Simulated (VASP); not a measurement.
# Ge in VASP: single point with PBE

Aim: the single point of Ge with PBE.

All numbers are computed with VASP 6.6.1; they aren't measurements. Logs are shortened: lines on timing, memory, paths and dates and some standing lists are left out, and cuts for length are marked.

## (1) The cell of the first run

The cell holds a slab with vacuum, 2 atoms: a = 3.983 Å, b = 3.983 Å, c = 24.480 Å, α = 90.00°, β = 90.00°, γ = 120.00°.

## (2) Single point, PBE

INCAR

```
SYSTEM = Ge
PREC = Accurate
ENCUT = 410
EDIFF = 1E-6
ISMEAR = 0
SIGMA = 0.04
LREAL = .FALSE.
LASPH = .TRUE.
NELM = 120
ALGO = Normal
ISIF = 2
LWAVE = .FALSE.
LCHARG = .FALSE.
LDIPOL = .TRUE.
IDIPOL = 3
DIPOL = 0.5 0.5 0.696
GGA = PE
NBANDS = 21
GGA_COMPAT = .FALSE.
NELMDL = -8
```

KPOINTS

```
regular mesh
0
G
  12 12 1
  0 0 0
```

POSCAR

```
Ge
1.0
    3.9830803642      0.0000000000      0.0000000000
   -1.9915401821      3.4494487807      0.0000000000
    0.0000000000      0.0000000000     24.4800000000
Ge
2
Direct
    0.3333333333      0.6666666667      0.6812856547
    0.6666666667      0.3333333333      0.7098990074
```

Potentials or basis: VASP PAW PBE potentials, release 64 (Ge_d).

Run with:

```
$ cat potpaw_PBE.64/Ge_d/POTCAR > POTCAR
$ mpirun -np 1 vasp_std > vasp.out
```

OUTCAR:

```text
SYSTEM = Ge
   PREC = Accurate
   ENCUT = 410
   EDIFF = 1E-6
   ISMEAR = 0
   LREAL = .FALSE.
   LASPH = .TRUE.
   NELM = 120
   ISIF = 2
   GGA = PE
   NELMDL = -8

 ion  position               nearest neighbor table
   1  0.333  0.667  0.681-   2 2.40   2 2.40   2 2.40
   2  0.667  0.333  0.710-   1 2.40   1 2.40   1 2.40

  LATTYP: Found a hexagonal cell.
 ALAT       =     3.9830803642
 C/A-ratio  =     6.1459970077

  Lattice vectors:

 A1 = (   3.9830803642,   0.0000000000,   0.0000000000)
 A2 = (  -1.9915401821,   3.4494487807,   0.0000000000)
 A3 = (   0.0000000000,   0.0000000000,  24.4800000000)

Analysis of symmetry for initial positions (statically):
=====================================================================
 Subroutine PRICEL returns:
 Original cell was already a primitive cell.

 Routine SETGRP: Setting up the symmetry group for a
 hexagonal supercell.

 Subroutine GETGRP returns: Found 12 space group operations
 (whereof  6 operations were pure point group operations)
 out of a pool of 24 trial point group operations.

The static configuration has the point symmetry C_3v.
 The point group associated with its full space group is D_3d.

Analysis of symmetry for dynamics (positions and initial velocities):
=====================================================================
 Subroutine PRICEL returns:
 Original cell was already a primitive cell.

 Routine SETGRP: Setting up the symmetry group for a
 hexagonal supercell.

 Subroutine GETGRP returns: Found 12 space group operations
 (whereof  6 operations were pure point group operations)
 out of a pool of 24 trial point group operations.

The dynamic configuration has the point symmetry C_3v.
 The point group associated with its full space group is D_3d.

 Subroutine INISYM returns: Found 12 space group operations
 (whereof  6 operations are pure point group operations),
 and found     1 'primitive' translations

----------------------------------------------------------------------------------------

                                     Primitive cell

  volume of cell :     336.3413

  direct lattice vectors                    reciprocal lattice vectors
     3.983080364  0.000000000  0.000000000     0.251061969  0.144950696  0.000000000
    -1.991540182  3.449448781  0.000000000     0.000000000  0.289901391  0.000000000
     0.000000000  0.000000000 24.480000000     0.000000000  0.000000000  0.040849673

  length of vectors
[... 80 lines left out ...]
   IBRION =     -1    ionic relax: 0-MD 1-quasi-New 2-CG
   NFREE  =      0    steps in history (QN), initial steepest desc. (CG)
   ISIF   =      2    stress and relaxation
   ISYM   =      2    0-nonsym 1-usesym 2-fastsym
   POTIM  = 0.5000    time-step for ionic-motion
   TEBEG  =    0.0;   TEEND  =   0.0 temperature during run
   PSTRESS=    0.0 pullay stress
   NELECT =      28.0000    total number of electrons
   NUPDOWN=      -1.0000    fix difference up-down
   EMIN   =  10.00;   EMAX   =-10.00  energy-range for DOS
   EFERMI =   0.00;   METHOD = LEGACY
   ISMEAR =     0;   SIGMA  =   0.04  broadening in eV -4-tet -1-fermi 0-gaus
   EFERMI_NEDOS =   21; number of points for ismear=-14 and -15
   IALGO  =     38    algorithm
   IMIX   =      4    mixing-type and parameters
     AMIX     =   0.40;   BMIX     =  1.00
     AMIX_MAG =   1.60;   BMIX_MAG =  1.00
  volume/ion in A,a.u.               =     168.17      1134.87
  Fermi-wavevector in a.u.,A,eV,Ry     =   0.714827  1.350827  6.952267  0.510977
  Thomas-Fermi vector in A             =   1.802828
   LORBIT       =      0    0 simple, 1 ext, 2 COOP (PROOUT), +10 PAW based schemes
   GGA     = PE    functional components
   LHFCALC =     F    Hartree Fock is set to
   AEXX    =    0.0000 exact exchange contribution
   IVDW    =     0    specifies the selected vdW correction
   LEPSILON=     F    determine dielectric tensor
   LRPA    =     F    only Hartree local field effects (RPA)
 non-spin polarized calculation
 Gauss-broadening in eV      SIGMA  =   0.04
  energy-cutoff  :      410.00
  volume of cell :      336.34
 maximum number of plane-waves:      6411
 NGX is ok and might be reduce to    28

 dipolmoment           0.000000      0.000000     -0.000000 electrons x Angstroem

 number of electron      28.0000004 magnetization

 dipolmoment           0.000000      0.000000      0.000000 electrons x Angstroem

 Free energy of the ion-electron system (eV)
  ---------------------------------------------------
  ext. energy  EPLUGINS =         0.00000000
  ---------------------------------------------------
  free energy    TOTEN  =        -8.06436944 eV

  energy without entropy =       -8.06374256  energy(sigma->0) =       -8.06405600

 E-fermi :  -3.2357     XC(G=0):  -1.8954

 val. band max:       -3.2357087085   @ k =   0.3333   0.3333   0.0000
 cond. band min:      -3.2357056069   @ k =   0.3333   0.3333   0.0000
 fundamental gap:      0.0000031016
 Fermi energy:        -3.2357071577

 k-point     1 :       0.0000    0.0000    0.0000
  band No.  band energies     occupation
      1     -27.7031      2.00000
      2     -27.7031      2.00000
      3     -27.6463      2.00000
      4     -27.6463      2.00000
      5     -27.6379      2.00000
      6     -27.5743      2.00000
[... 445 lines left out ...]
     20       3.7343      0.00000
     21       3.9474      0.00000

------------------------ aborting loop because EDIFF is reached ----------------------------------------

 vacuum level on the upper side and lower side of the slab       (xc-potential included)        -0.007        -0.007

  FORCE on cell =-STRESS in cart. coord.  units (eV):
  Direction    XX          YY          ZZ          XY          YZ          ZX
  --------------------------------------------------------------------------------------
  -------------------------------------------------------------------------------------
  Total        0.7520901      0.7520901     -0.1147766      0.0000000     -0.0000000     -0.0000000
  in kB        3.5826161      3.5826161     -0.5467438      0.0000000     -0.0000000     -0.0000000
  external PRESSURE =       2.2061628 kB  Pullay stress =       0.0000000 kB

 VOLUME and BASIS-vectors are now :
 -----------------------------------------------------------------------------
  energy-cutoff  :      410.00
  volume of cell :      336.34
      direct lattice vectors                 reciprocal lattice vectors
     3.983080364  0.000000000  0.000000000     0.251061969  0.144950696  0.000000000
    -1.991540182  3.449448781  0.000000000     0.000000000  0.289901391  0.000000000
     0.000000000  0.000000000 24.480000000     0.000000000  0.000000000  0.040849673

 POSITION                                       TOTAL-FORCE (eV/Angst)
 -----------------------------------------------------------------------------------
     -0.00000      2.29963     16.67787         0.000000     -0.000000      0.003028
      1.99154      1.14982     17.37833        -0.000000      0.000000     -0.003028
 -----------------------------------------------------------------------------------
    total drift:                               -0.000001      0.000001     -0.000534

  FREE ENERGIE OF THE ION-ELECTRON SYSTEM (eV)
  ---------------------------------------------------
  free  energy   TOTEN  =        -8.0643694358 eV

  energy  without entropy=       -8.0637425585  energy(sigma->0) =       -8.06405600

 vacuum level on the upper side and lower side of the slab         1.216         1.217
```

OSZICAR:

```text
N       E                     dE             d eps       ncg     rms          rms(c)
DAV:   1     0.150405308347E+03    0.15041E+03   -0.13124E+04   950   0.123E+03
DAV:   2     0.945368538512E+01   -0.14095E+03   -0.13764E+03  1020   0.257E+02
DAV:   3    -0.735225968188E+01   -0.16806E+02   -0.16747E+02  1012   0.108E+02
DAV:   4    -0.820263661563E+01   -0.85038E+00   -0.84982E+00  1042   0.277E+01
[... 15 lines left out ...]
DAV:  20    -0.806434966792E+01   -0.53943E-05   -0.46898E-07   830   0.116E-02    0.737E-04
DAV:  21    -0.806436484990E+01   -0.15182E-04   -0.68219E-07   716   0.399E-03    0.414E-04
DAV:  22    -0.806436779233E+01   -0.29424E-05   -0.75575E-08   783   0.187E-03    0.211E-04
DAV:  23    -0.806436917377E+01   -0.13814E-05   -0.33352E-08   685   0.935E-04    0.180E-04
DAV:  24    -0.806436943582E+01   -0.26206E-06   -0.10273E-08   689   0.123E-03
   1 F= -.80643694E+01 E0= -.80640560E+01  d E =-.626877E-03
```

Run time: 2.9 min. Hardware: 1 thread of Intel Xeon (Emerald Rapids), shared host; peak memory 0.37 GiB.

What came out:

| Item | Value |
| --- | --- |
| Free energy | -8.0644 eV |
| Largest force | 0.003 eV/Å |
| Band gap on the k mesh | zero (filled and empty bands touch) |

Forces on the atoms (eV/Å):
```
Ge   0.000  0.000  0.003
Ge   0.000  0.000 -0.003
```
